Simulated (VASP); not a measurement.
# PbO (I-4m2) in VASP: single point with PBE

Aim: the single point of PbO with PBE.

Everything below comes from runs of VASP 6.6.1. Logs are shortened: lines on timing, memory, paths and dates and some standing lists are left out, and cuts for length are marked.

### 1 The cell of the first run

The structure is tetragonal, space group I-4m2 (No. 119). Conventional cell: a = 3.765 Å, b = 3.765 Å, c = 6.042 Å, α = 90.00°, β = 90.00°, γ = 90.00°. Within 3.2 Å of Pb (site symmetry -4m2) lie 4 O at 2.41 Å. O (site symmetry -4m2) has 4 Pb at 2.41 Å within 3.2 Å.

### 2 Single point, PBE (epitaxial xy strain -4.9%)

INCAR

```
SYSTEM = PbO
ALGO     = Normal         ! electronic algorithm
EDIFF    = 1E-6           ! SCF threshold, eV
ENCUT    = 600            ! plane-wave cutoff, eV
GGA      = PE             ! functional
GGA_COMPAT= .FALSE.      
ISIF     = 2              ! what is computed and relaxed
ISMEAR   = -1             ! smearing method
LASPH    = .TRUE.         ! aspherical terms in the spheres
LCHARG   = .FALSE.        ! write CHGCAR
LREAL    = .FALSE.        ! projectors in reciprocal space
LWAVE    = .FALSE.        ! write WAVECAR
NBANDS   = 17             ! bands
NELM     = 120            ! most SCF steps
PREC     = Accurate       ! precision mode
SIGMA    = 0.02           ! smearing width, eV
```

KPOINTS

```
k-points
0
G
  8 8 8
  0 0 0
```

POSCAR

```
PbO
1.0
    0.0000000000      2.6624763722      3.0209187181
    2.6624763722      0.0000000000      3.0209187181
    2.6624763722      2.6624763722      0.0000000000
Pb O
1 1
Direct
    0.0000000000      0.0000000000      0.0000000000
    0.2500000000      0.2500000000      0.2500000000
```

Potentials or basis: VASP PAW PBE potentials, release 64 (Pb_d, O).

Run with:

```console
$ cat potpaw_PBE.64/Pb_d/POTCAR potpaw_PBE.64/O/POTCAR > POTCAR
$ mpirun -np 1 vasp_std > vasp.out
```

OUTCAR:

```text
SYSTEM = PbO
   EDIFF = 1E-6
   ENCUT = 600
   GGA = PE
   ISIF = 2
   ISMEAR = -1
   LASPH = .TRUE.
   LREAL = .FALSE.
   NELM = 120
   PREC = Accurate

 ion  position               nearest neighbor table
   1  0.000  0.000  0.000-   2 2.41   2 2.41   2 2.41   2 2.41
   2  0.250  0.250  0.250-   1 2.41   1 2.41   1 2.41   1 2.41

  LATTYP: Found a body centered tetragonal cell.
 ALAT       =     3.7653101951
 C/A-ratio  =     1.6046054968

  Lattice vectors:

 A1 = (  -2.6624763722,   0.0000000000,   3.0209187181)
 A2 = (   2.6624763722,   0.0000000000,   3.0209187181)
 A3 = (   0.0000000000,   2.6624763722,  -3.0209187181)

Analysis of symmetry for initial positions (statically):
=====================================================================
 Subroutine PRICEL returns:
 Original cell was already a primitive cell.

 Routine SETGRP: Setting up the symmetry group for a
 body centered tetragonal supercell.

 Subroutine GETGRP returns: Found  8 space group operations
 (whereof  8 operations were pure point group operations)
 out of a pool of 16 trial point group operations.

The static configuration has the point symmetry D_2d.

Analysis of symmetry for dynamics (positions and initial velocities):
=====================================================================
 Subroutine PRICEL returns:
 Original cell was already a primitive cell.

 Routine SETGRP: Setting up the symmetry group for a
 body centered tetragonal supercell.

 Subroutine GETGRP returns: Found  8 space group operations
 (whereof  8 operations were pure point group operations)
 out of a pool of 16 trial point group operations.

The dynamic configuration has the point symmetry D_2d.

 Subroutine INISYM returns: Found  8 space group operations
 (whereof  8 operations are pure point group operations),
 and found     1 'primitive' translations

----------------------------------------------------------------------------------------

                                     Primitive cell

  volume of cell :      42.8293

  direct lattice vectors                    reciprocal lattice vectors
     0.000000000  2.662476372  3.020918718    -0.187795094  0.187795094  0.165512563
     2.662476372  0.000000000  3.020918718     0.187795094 -0.187795094  0.165512563
     2.662476372  2.662476372  0.000000000     0.187795094  0.187795094 -0.165512563

  length of vectors
     4.026751834  4.026751834  3.765310195     0.312935142  0.312935142  0.312935142

  position of ions in fractional coordinates (direct lattice)
     0.000000000  0.000000000  0.000000000
     0.250000000  0.250000000  0.250000000

  ion indices of the primitive-cell ions
   primitive index   ion index
                 1           1
                 2           2

----------------------------------------------------------------------------------------

 KPOINTS: k-points

Automatic generation of k-mesh.
 Grid dimensions read from file:
 generate k-points for:    8    8    8

 Generating k-lattice:

  Cartesian coordinates                     Fractional coordinates (reciprocal lattice)
    -0.023474387  0.023474387  0.020689070     0.125000000  0.000000000  0.000000000
     0.023474387 -0.023474387  0.020689070     0.000000000  0.125000000  0.000000000
     0.023474387  0.023474387 -0.020689070     0.000000000  0.000000000  0.125000000

  Length of vectors
     0.039116893  0.039116893  0.039116893

  Shift w.r.t. Gamma in fractional coordinates (k-lattice)
     0.000000000  0.000000000  0.000000000

 Subroutine IBZKPT returns following result:
 ===========================================

 Found     59 irreducible k-points:

 Following reciprocal coordinates:
            Coordinates               Weight
  0.000000  0.000000  0.000000      1.000000
  0.125000  0.000000  0.000000      8.000000
  0.250000  0.000000  0.000000      8.000000
  0.375000  0.000000  0.000000      8.000000
  0.500000  0.000000  0.000000      4.000000
  0.125000  0.125000  0.000000      2.000000
[... 16 lines left out ...]
  0.250000  0.000000  0.125000     16.000000
  0.375000  0.000000  0.125000     16.000000
 [... further k-points ...]
   k-points           NKPTS =     59   k-points in BZ     NKDIM =     59   number of bands    NBANDS=     17
   number of dos      NEDOS =    301   number of ions     NIONS =      2
   total plane-waves  NPLWV =  30720
   dimension x,y,z NGX =    32 NGY =   32 NGZ =   30
   dimension x,y,z NGXF=    64 NGYF=   64 NGZF=   60
   ions per type =               1   1
   NGX,Y,Z   is equivalent  to a cutoff of  13.21, 13.21, 13.25 a.u.
   NGXF,Y,Z  is equivalent  to a cutoff of  26.42, 26.42, 26.49 a.u.
 SYSTEM =  PbO
   PREC   = accura    normal or accurate (medium, high low for compatibility)
   ISTART =      0    job   : 0-new  1-cont  2-samecut
   ICHARG =      2    charge: 1-file 2-atom 10-const
   ISPIN  =      1    spin polarized calculation?
   LNONCOLLINEAR =      F non collinear calculations
   LSORBIT =      F    spin-orbit coupling
   LASPH  =      T    aspherical Exc in radial PAW
   ENCUT  =  600.0 eV  44.10 Ry    6.64 a.u.   8.04  8.04  7.52*2*pi/ulx,y,z
   NELM   =    120;   NELMIN=  2; NELMDL= -5     # of ELM steps
   EDIFF  = 0.1E-05   stopping-criterion for ELM
   LREAL  =      F    real-space projection
   EDIFFG = 0.1E-04   stopping-criterion for IOM
   NSW    =      0    number of steps for IOM
   IBRION =     -1    ionic relax: 0-MD 1-quasi-New 2-CG
   NFREE  =      0    steps in history (QN), initial steepest desc. (CG)
   ISIF   =      2    stress and relaxation
   ISYM   =      2    0-nonsym 1-usesym 2-fastsym
   POTIM  = 0.5000    time-step for ionic-motion
   TEBEG  =    0.0;   TEEND  =   0.0 temperature during run
   PSTRESS=    0.0 pullay stress
   NELECT =      20.0000    total number of electrons
   NUPDOWN=      -1.0000    fix difference up-down
   EMIN   =  10.00;   EMAX   =-10.00  energy-range for DOS
   EFERMI =   0.00;   METHOD = LEGACY
   ISMEAR =    -1;   SIGMA  =   0.02  broadening in eV -4-tet -1-fermi 0-gaus
   EFERMI_NEDOS =   21; number of points for ismear=-14 and -15
   IALGO  =     38    algorithm
   IMIX   =      4    mixing-type and parameters
     AMIX     =   0.40;   BMIX     =  1.00
     AMIX_MAG =   1.60;   BMIX_MAG =  1.00
  volume/ion in A,a.u.               =      21.41       144.51
  Fermi-wavevector in a.u.,A,eV,Ry     =   1.270100  2.400141 21.948299  1.613154
  Thomas-Fermi vector in A             =   2.403106
   LORBIT       =      0    0 simple, 1 ext, 2 COOP (PROOUT), +10 PAW based schemes
   GGA     = PE    functional components
   LHFCALC =     F    Hartree Fock is set to
   AEXX    =    0.0000 exact exchange contribution
   IVDW    =     0    specifies the selected vdW correction
   LEPSILON=     F    determine dielectric tensor
   LRPA    =     F    only Hartree local field effects (RPA)
 non-spin polarized calculation
  energy-cutoff  :      600.00
  volume of cell :       42.83
 maximum number of plane-waves:      1453
   NGX = 17   NGY = 17   NGZ = 15

 number of electron      20.0000001 magnetization

 Free energy of the ion-electron system (eV)
  ---------------------------------------------------
  ext. energy  EPLUGINS =         0.00000000
  ---------------------------------------------------
  free energy    TOTEN  =       -10.31233793 eV

  energy without entropy =      -10.31233344  energy(sigma->0) =      -10.31233569

 E-fermi :   5.1606     XC(G=0):  -9.4612

 val. band max:        5.0174105118   @ k =  -0.3750   0.5000   0.1250
 cond. band min:       5.2866898120   @ k =   0.5000   0.0000   0.5000
 fundamental gap:      0.2692793002
 Fermi energy:         5.1606081742

 k-point     1 :       0.0000    0.0000    0.0000
  band No.  band energies     occupation
      1     -12.8676      2.00000
      2     -11.5828      2.00000
      3     -11.4653      2.00000
      4     -11.4653      2.00000
      5     -11.4037      2.00000
      6     -11.3893      2.00000
[... 9 lines left out ...]
     16      16.9191      0.00000
     17      17.9983      0.00000

 k-point     2 :       0.1250    0.0000    0.0000
  band No.  band energies     occupation
      1     -12.8824      2.00000
      2     -11.5523      2.00000
      3     -11.4571      2.00000
      4     -11.4204      2.00000
      5     -11.4066      2.00000
      6     -11.3571      2.00000
[... 9 lines left out ...]
     16      17.2109      0.00000
     17      17.5790      0.00000

 k-point     3 :       0.2500    0.0000    0.0000
  band No.  band energies     occupation
      1     -12.9214      2.00000
      2     -11.5197      2.00000
      3     -11.4482      2.00000
      4     -11.4028      2.00000
      5     -11.3820      2.00000
      6     -11.1486      2.00000
[... 9 lines left out ...]
     16      17.0966      0.00000
     17      17.6230      0.00000

 k-point     4 :       0.3750    0.0000    0.0000
  band No.  band energies     occupation
      1     -12.9636      2.00000
      2     -11.5086      2.00000
      3     -11.4550      2.00000
      4     -11.3829      2.00000
      5     -11.3480      2.00000
      6     -10.8826      2.00000
[... 9 lines left out ...]
     16      17.1065      0.00000
     17      17.9592      0.00000
[... 343 lines left out ...]
      1     -12.8885      2.00000
      2     -11.5514      2.00000
      3     -11.4529      2.00000
      4     -11.4223      2.00000
      5     -11.4026      2.00000
      6     -11.3187      2.00000
[... 9 lines left out ...]
     16      16.7570      0.00000
     17      17.6502      0.00000

 k-point    23 :       0.2500    0.0000    0.1250
  band No.  band energies     occupation
      1     -12.9202      2.00000
      2     -11.5135      2.00000
      3     -11.4446      2.00000
      4     -11.4254      2.00000
      5     -11.3799      2.00000
      6     -11.1463      2.00000
[... 9 lines left out ...]
     16      17.4334      0.00000
     17      18.5762      0.00000

 k-point    24 :       0.3750    0.0000    0.1250
  band No.  band energies     occupation
      1     -12.9605      2.00000
      2     -11.4920      2.00000
      3     -11.4537      2.00000
      4     -11.4077      2.00000
      5     -11.3508      2.00000
      6     -10.8897      2.00000
[... 9 lines left out ...]
     16      17.7660      0.00000
     17      18.7423      0.00000

 [... further k-points ...]

------------------------ aborting loop because EDIFF is reached ----------------------------------------

  FORCE on cell =-STRESS in cart. coord.  units (eV):
  Direction    XX          YY          ZZ          XY          YZ          ZX
  --------------------------------------------------------------------------------------
  -------------------------------------------------------------------------------------
  Total        1.0189685      1.0189685      0.6835931      0.0000000      0.0000000     -0.0000000
  in kB       38.1180582     38.1180582     25.5721753      0.0000000      0.0000000     -0.0000000
  external PRESSURE =      33.9360972 kB  Pullay stress =       0.0000000 kB

 VOLUME and BASIS-vectors are now :
 -----------------------------------------------------------------------------
  energy-cutoff  :      600.00
  volume of cell :       42.83
      direct lattice vectors                 reciprocal lattice vectors
     0.000000000  2.662476372  3.020918718    -0.187795094  0.187795094  0.165512563
     2.662476372  0.000000000  3.020918718     0.187795094 -0.187795094  0.165512563
     2.662476372  2.662476372  0.000000000     0.187795094  0.187795094 -0.165512563

 POSITION                                       TOTAL-FORCE (eV/Angst)
 -----------------------------------------------------------------------------------
      0.00000      0.00000      0.00000        -0.000000     -0.000000      0.000000
      1.33124      1.33124      1.51046         0.000000      0.000000     -0.000000
 -----------------------------------------------------------------------------------
    total drift:                                0.000000      0.000000      0.000003

  FREE ENERGIE OF THE ION-ELECTRON SYSTEM (eV)
  ---------------------------------------------------
  free  energy   TOTEN  =       -10.3123379305 eV

  energy  without entropy=      -10.3123334436  energy(sigma->0) =      -10.31233569
```

Wall time 34 s (1 thread of Intel Xeon 8481C, shared host); peak memory 0.21 GiB.

What came out:

| Item | Value |
| --- | --- |
| Free energy | -10.3123 eV |
| Pressure | 3.4 GPa |
| Band gap on the k mesh | 0.27 eV (least direct gap 0.47 eV) |

Levels at points of the mesh, in eV from the valence-band top:
| k point | band 7 | band 8 | band 9 | band 10 | band 11 | band 12 | band 13 | band 14 |
| --- | --- | --- | --- | --- | --- | --- | --- | --- |
| (0.00, 0.00, 0.00) | -6.99 | -2.72 | -2.29 | -2.29 | 5.21 | 5.21 | 5.55 | 8.23 |
| (0.50, 0.00, 0.00) | -8.03 | -3.13 | -2.67 | -2.39 | 2.28 | 5.10 | 5.98 | 8.67 |
| (0.50, 0.50, 0.00) | -8.54 | -3.38 | -3.38 | -0.02 | 0.45 | 6.20 | 6.20 | 6.41 |
| (0.50, 0.00, 0.50) | -7.72 | -3.87 | -3.78 | -0.41 | 0.27 | 4.96 | 6.34 | 6.44 |

Caveat: the cell differs from its parent crystal (epitaxial xy strain -4.9%); the cell stands under pressure; the structure was generated, so it needn't be the stable form of PbO; spin-orbit coupling is left out, which moves the levels of the heavy elements.
